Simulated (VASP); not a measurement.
# CmPt2 (Fd-3m) in VASP: single point with PBEsol

Aim: the single point of CmPt2 with PBEsol.

Everything below comes from runs of VASP 6.6.1. Logs are shortened: lines on timing, memory, paths and dates and some standing lists are left out, and cuts for length are marked.

### Step 1. The cell of the first run

Symmetry: Fd-3m, No. 227, cubic system. The conventional cell has a = 7.734 Å, b = 7.734 Å, c = 7.734 Å, α = 90.00°, β = 90.00°, γ = 90.00°. Cm (site symmetry -43m) has 12 Pt at 3.21 Å and 4 Cm at 3.35 Å within 4.2 Å. Within 3.6 Å of Pt (site symmetry -3m) lie 6 Pt at 2.73 Å and 6 Cm at 3.21 Å.

### Step 2. Single point, PBEsol, collinear spin (19.27 Å³/atom)

INCAR

```
  ALGO = Normal
  EDIFF = 1E-6
  ENCUT = 520
  GGA = PS
  ISIF = 2
  ISMEAR = 0
  ISPIN = 2
  LASPH = True
  LCHARG = False
  LMAXMIX = 6
  LORBIT = 11
  LREAL = False
  LWAVE = False
  MAGMOM = 7.44 7.44 0 0 0 0
  NBANDS = 51
  NELM = 150
  PREC = Accurate
  SIGMA = 0.05
```

KPOINTS

```
k-points
0
Gamma
  8 8 8
```

POSCAR

```
CmPt2
1.0
    0.0000000000      3.8668697348      3.8668697348
    3.8668697348      0.0000000000      3.8668697348
    3.8668697348      3.8668697348      0.0000000000
Cm Pt
2 4
Direct
    0.7500000000      0.7500000000      0.7500000000
    0.5000000000      0.5000000000      0.5000000000
    0.1250000000      0.1250000000      0.1250000000
    0.6250000000      0.1250000000      0.1250000000
    0.1250000000      0.6250000000      0.1250000000
    0.1250000000      0.1250000000      0.6250000000
```

Potentials or basis: VASP PAW PBE potentials, release 64 (Cm, Pt).

On the command line:

```bash
$ cat potpaw_PBE.64/Cm/POTCAR potpaw_PBE.64/Pt/POTCAR > POTCAR
$ mpirun -np 1 vasp_std > vasp.out
```

OUTCAR:

```text
EDIFF = 1E-6
   ENCUT = 520
   GGA = PS
   ISIF = 2
   ISMEAR = 0
   ISPIN = 2
   LASPH = True
   LORBIT = 11
   LREAL = False
   NELM = 150
   PREC = Accurate

 ion  position               nearest neighbor table
   1  0.750  0.750  0.750-   4 3.21   5 3.21   4 3.21   6 3.21   5 3.21   6 3.21   3 3.21   4 3.21
                             3 3.21   5 3.21   3 3.21   6 3.21   2 3.35   2 3.35   2 3.35   2 3.35
   2  0.500  0.500  0.500-   5 3.21   6 3.21   4 3.21   6 3.21   4 3.21   5 3.21   3 3.21   3 3.21
                             3 3.21   4 3.21   5 3.21   6 3.21   1 3.35   1 3.35   1 3.35   1 3.35
   3  0.125  0.125  0.125-   4 2.73   5 2.73   6 2.73   6 2.73   5 2.73   4 2.73   2 3.21   1 3.21
                             2 3.21   1 3.21   2 3.21   1 3.21
   4  0.625  0.125  0.125-   3 2.73   6 2.73   5 2.73   3 2.73   5 2.73   6 2.73   1 3.21   2 3.21
                             1 3.21   2 3.21   1 3.21   2 3.21
   5  0.125  0.625  0.125-   3 2.73   6 2.73   3 2.73   4 2.73   6 2.73   4 2.73   2 3.21   1 3.21
                             2 3.21   1 3.21   1 3.21   2 3.21
   6  0.125  0.125  0.625-   3 2.73   3 2.73   4 2.73   5 2.73   5 2.73   4 2.73   2 3.21   1 3.21
                             2 3.21   1 3.21   1 3.21   2 3.21

  LATTYP: Found a face centered cubic cell.
 ALAT       =     7.7337394696

  Lattice vectors:

 A1 = (   0.0000000000,   3.8668697348,   3.8668697348)
 A2 = (   3.8668697348,   0.0000000000,   3.8668697348)
 A3 = (   3.8668697348,   3.8668697348,   0.0000000000)

Analysis of symmetry for initial positions (statically):
=====================================================================
 Subroutine PRICEL returns:
 Original cell was already a primitive cell.

 Routine SETGRP: Setting up the symmetry group for a
 face centered cubic supercell.

 Subroutine GETGRP returns: Found 48 space group operations
 (whereof 24 operations were pure point group operations)
 out of a pool of 48 trial point group operations.

The static configuration has the point symmetry T_d .
 The point group associated with its full space group is O_h .

Analysis of symmetry for dynamics (positions and initial velocities):
=====================================================================
 Subroutine PRICEL returns:
 Original cell was already a primitive cell.

 Routine SETGRP: Setting up the symmetry group for a
 face centered cubic supercell.

 Subroutine GETGRP returns: Found 48 space group operations
 (whereof 24 operations were pure point group operations)
 out of a pool of 48 trial point group operations.

The dynamic configuration has the point symmetry T_d .
 The point group associated with its full space group is O_h .

Analysis of structural, dynamic, and magnetic symmetry:
=====================================================================
 Subroutine PRICEL returns:
 Original cell was already a primitive cell.

 Routine SETGRP: Setting up the symmetry group for a
 face centered cubic supercell.

 Subroutine GETGRP returns: Found 48 space group operations
 (whereof 24 operations were pure point group operations)
 out of a pool of 48 trial point group operations.

The overall configuration has the point symmetry T_d .
 The point group associated with its full space group is O_h .

 Subroutine INISYM returns: Found 48 space group operations
 (whereof 24 operations are pure point group operations),
 and found     1 'primitive' translations

----------------------------------------------------------------------------------------

                                     Primitive cell

  volume of cell :     115.6401

  direct lattice vectors                    reciprocal lattice vectors
     0.000000000  3.866869735  3.866869735    -0.129303554  0.129303554  0.129303554
     3.866869735  0.000000000  3.866869735     0.129303554 -0.129303554  0.129303554
     3.866869735  3.866869735  0.000000000     0.129303554  0.129303554 -0.129303554

  length of vectors
     5.468579623  5.468579623  5.468579623     0.223960325  0.223960325  0.223960325

  position of ions in fractional coordinates (direct lattice)
     0.750000000  0.750000000  0.750000000
     0.500000000  0.500000000  0.500000000
     0.125000000  0.125000000  0.125000000
     0.625000000  0.125000000  0.125000000
     0.125000000  0.625000000  0.125000000
     0.125000000  0.125000000  0.625000000
[... 68 lines left out ...]
   ions per type =               2   4
   NGX,Y,Z   is equivalent  to a cutoff of  12.77, 12.77, 12.77 a.u.
   NGXF,Y,Z  is equivalent  to a cutoff of  25.54, 25.54, 25.54 a.u.
 SYSTEM =  unknown system
   PREC   = accura    normal or accurate (medium, high low for compatibility)
   ISTART =      0    job   : 0-new  1-cont  2-samecut
   ICHARG =      2    charge: 1-file 2-atom 10-const
   ISPIN  =      2    spin polarized calculation?
   LNONCOLLINEAR =      F non collinear calculations
   LSORBIT =      F    spin-orbit coupling
   LASPH  =      T    aspherical Exc in radial PAW
   ENCUT  =  520.0 eV  38.22 Ry    6.18 a.u.  10.17 10.17 10.17*2*pi/ulx,y,z
   NELM   =    150;   NELMIN=  2; NELMDL= -5     # of ELM steps
   EDIFF  = 0.1E-05   stopping-criterion for ELM
   LREAL  =      F    real-space projection
   EDIFFG = 0.1E-04   stopping-criterion for IOM
   NSW    =      0    number of steps for IOM
   IBRION =     -1    ionic relax: 0-MD 1-quasi-New 2-CG
   NFREE  =      0    steps in history (QN), initial steepest desc. (CG)
   ISIF   =      2    stress and relaxation
   ISYM   =      2    0-nonsym 1-usesym 2-fastsym
   POTIM  = 0.5000    time-step for ionic-motion
   TEBEG  =    0.0;   TEEND  =   0.0 temperature during run
   PSTRESS=    0.0 pullay stress
   NELECT =      76.0000    total number of electrons
   NUPDOWN=      -1.0000    fix difference up-down
   EMIN   =  10.00;   EMAX   =-10.00  energy-range for DOS
   EFERMI =   0.00;   METHOD = LEGACY
   ISMEAR =     0;   SIGMA  =   0.05  broadening in eV -4-tet -1-fermi 0-gaus
   EFERMI_NEDOS =   21; number of points for ismear=-14 and -15
   IALGO  =     38    algorithm
   IMIX   =      4    mixing-type and parameters
     AMIX     =   0.40;   BMIX     =  1.00
     AMIX_MAG =   1.60;   BMIX_MAG =  1.00
  volume/ion in A,a.u.               =      19.27       130.06
  Fermi-wavevector in a.u.,A,eV,Ry     =   1.423344  2.689730 27.564147  2.025908
  Thomas-Fermi vector in A             =   2.543951
   LORBIT       =     11    0 simple, 1 ext, 2 COOP (PROOUT), +10 PAW based schemes
   GGA     = PS    functional components
   LHFCALC =     F    Hartree Fock is set to
   AEXX    =    0.0000 exact exchange contribution
   IVDW    =     0    specifies the selected vdW correction
   LEPSILON=     F    determine dielectric tensor
   LRPA    =     F    only Hartree local field effects (RPA)
 spin polarized calculation
 Gauss-broadening in eV      SIGMA  =   0.05
  energy-cutoff  :      520.00
  volume of cell :      115.64
 maximum number of plane-waves:      3142
 NGX is ok and might be reduce to    42
   NGX = 21   NGY = 21   NGZ = 21

 number of electron      76.0000011 magnetization       7.2151631

 number of electron      76.0000011 magnetization      13.9940462

 Free energy of the ion-electron system (eV)
  ---------------------------------------------------
  ext. energy  EPLUGINS =         0.00000000
  ---------------------------------------------------
  free energy    TOTEN  =       -70.07237806 eV

  energy without entropy =      -70.06860683  energy(sigma->0) =      -70.07049244

 E-fermi :  10.8504     XC(G=0): -12.6885

 val. band max:       10.8348790404   @ k =  -0.3750   0.1250   0.0000
 cond. band min:      10.8538941139   @ k =   0.5000   0.1250   0.0000
 fundamental gap:      0.0190150735
 Fermi energy:        10.8503501662

 spin component 1

 k-point     1 :       0.0000    0.0000    0.0000
  band No.  band energies     occupation
      1     -41.0996      1.00000
      2     -41.0186      1.00000
      3     -11.2106      1.00000
      4     -11.2106      1.00000
      5     -11.2106      1.00000
      6     -10.6663      1.00000
[... 1261 lines left out ...]
     49      12.6938      0.00000
     50      12.8154      0.00000

 [... further k-points ...]

 spin component 2

 k-point     1 :       0.0000    0.0000    0.0000
  band No.  band energies     occupation
      1     -37.4818      1.00000
      2     -37.3833      1.00000
      3      -8.6541      1.00000
      4      -8.6541      1.00000
      5      -8.6541      1.00000
      6      -8.0217      1.00000
[... 1261 lines left out ...]
     49      13.4020      0.00000
     50      13.7399      0.00000

 [... further k-points ...]

 [bands above 50 left out]

------------------------ aborting loop because EDIFF is reached ----------------------------------------

  FORCE on cell =-STRESS in cart. coord.  units (eV):
  Direction    XX          YY          ZZ          XY          YZ          ZX
  --------------------------------------------------------------------------------------
  -------------------------------------------------------------------------------------
  Total       -5.2726260     -5.2726260     -5.2726260      0.0000000      0.0000000      0.0000000
  in kB      -73.0514640    -73.0514640    -73.0514640      0.0000000      0.0000000      0.0000000
  external PRESSURE =     -73.0514640 kB  Pullay stress =       0.0000000 kB

 VOLUME and BASIS-vectors are now :
 -----------------------------------------------------------------------------
  energy-cutoff  :      520.00
  volume of cell :      115.64
      direct lattice vectors                 reciprocal lattice vectors
     0.000000000  3.866869735  3.866869735    -0.129303554  0.129303554  0.129303554
     3.866869735  0.000000000  3.866869735     0.129303554 -0.129303554  0.129303554
     3.866869735  3.866869735  0.000000000     0.129303554  0.129303554 -0.129303554

 POSITION                                       TOTAL-FORCE (eV/Angst)
 -----------------------------------------------------------------------------------
      5.80030      5.80030      5.80030         0.000000      0.000000      0.000000
      3.86687      3.86687      3.86687        -0.000000     -0.000000     -0.000000
      0.96672      0.96672      0.96672         0.000000      0.000000      0.000000
      0.96672      2.90015      2.90015         0.000000      0.000000      0.000000
      2.90015      0.96672      2.90015         0.000000      0.000000      0.000000
      2.90015      2.90015      0.96672         0.000000      0.000000      0.000000
 -----------------------------------------------------------------------------------
    total drift:                               -0.000000     -0.000000      0.000000

  FREE ENERGIE OF THE ION-ELECTRON SYSTEM (eV)
  ---------------------------------------------------
  free  energy   TOTEN  =       -70.0723780562 eV

  energy  without entropy=      -70.0686068322  energy(sigma->0) =      -70.07049244

 total charge

# of ion       s       p       d       f       tot
--------------------------------------------------
    1        2.201   6.222   0.727   7.025  16.175
    2        2.201   6.222   0.727   7.025  16.175
    3        0.705   0.586   8.025   0.000   9.317
    4        0.705   0.586   8.025   0.000   9.317
    5        0.705   0.586   8.025   0.000   9.317
    6        0.705   0.586   8.025   0.000   9.317
--------------------------------------------------
tot          7.222  14.789  33.555  14.051  69.617

 magnetization (x)

# of ion       s       p       d       f       tot
--------------------------------------------------
    1        0.026  -0.083   0.142   6.617   6.702
    2        0.026  -0.083   0.142   6.617   6.702
    3       -0.010   0.007   0.004   0.000   0.002
    4       -0.010   0.007   0.004   0.000   0.002
    5       -0.010   0.007   0.004   0.000   0.002
    6       -0.010   0.007   0.004   0.000   0.002
--------------------------------------------------
tot          0.012  -0.137   0.301  13.234  13.411
```

Run time: 10 min. Hardware: 1 thread of Intel Xeon 6975P-C (Granite Rapids), shared host; peak memory 0.49 GiB.

Results:

```yaml
Free_energy: -70.0724 eV
Pressure: -7.3 GPa
Band_gap_on_the_k_mesh: zero (filled and empty bands overlap)
Net_moment: 13.99 μB per cell
Site_moments: Cm +6.70; Pt +0.00 μB
Valence_electrons_inside_the_program's_atomic_spheres: Cm 16.18; Pt 9.32
```

Caveat: the magnetic or orbital state may not be the lowest; the cell stands under tension; the PAW data sets were made with another functional, which shifts forces and pressure a little; spin-orbit coupling is left out, which moves the levels of the heavy elements.
